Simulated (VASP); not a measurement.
The system is Ga3P.

```xyz
4
Lattice="4.1940 0.0000 0.0000 0.0000 4.1940 0.0000 0.0000 0.0000 4.1940" Properties=species:S:1:pos:R:3 pbc="T T T"
Ga    0.0000    2.0970    2.0970
Ga    2.0970    0.0000    2.0970
Ga    2.0970    2.0970    0.0000
P     0.0000    0.0000    0.0000
```

* Program: VASP 6.6.1
* Task: relaxation of cell and atoms
* Functional: PBEsol
* Potentials or basis: VASP PAW PBE potentials, release 64 (Ga_d, P)
* Cutoff: 500 eV
* k mesh: 6 × 6 × 6
* Occupations: fermi-dirac, width 0.05 eV
* Spin: no spin polarisation

At the start: pressure -3.2 GPa; volume 18.44 Å³/atom.

Question: How do energy, volume and symmetry change on relaxing?

Answer: Over 3 steps the energy falls by 12.3 meV/atom and the volume is 17.29 Å³/atom (-6.2 %); space group Pm-3m (No. 221, to 0.1 Å) before and after.

The path:
```
step  energy change (eV)  largest force (eV/Å)  pressure (GPa)  volume (Å³)
   1              0.0000                0.0000           -3.20        73.77
   2             -0.0479                0.0000           -0.61        69.90
   3             -0.0493                0.0000            0.01        69.18
```

Final structure:
```cif
data_structure
_symmetry_space_group_name_H-M 'P 1'
_symmetry_Int_Tables_number 1
_cell_length_a 4.1051
_cell_length_b 4.1051
_cell_length_c 4.1051
_cell_angle_alpha 90.000
_cell_angle_beta 90.000
_cell_angle_gamma 90.000
_cell_volume 69.18
loop_
_atom_site_label
_atom_site_type_symbol
_atom_site_fract_x
_atom_site_fract_y
_atom_site_fract_z
_atom_site_occupancy
Ga1 Ga 0.00000 0.50000 0.50000 1
Ga2 Ga 0.50000 0.00000 0.50000 1
Ga3 Ga 0.50000 0.50000 0.00000 1
P1 P 0.00000 0.00000 0.00000 1
```

Caveat: the PAW data sets were made with another functional, which shifts forces and pressure a little.

Cost: the PBEsol cell relaxation behind this (4 atoms in its input) took 48 s (wall time) on one MPI rank of Intel Xeon 8481C. Launch command: `mpirun -np 1 vasp_std > vasp.out`. The host was shared, so the time is rough.
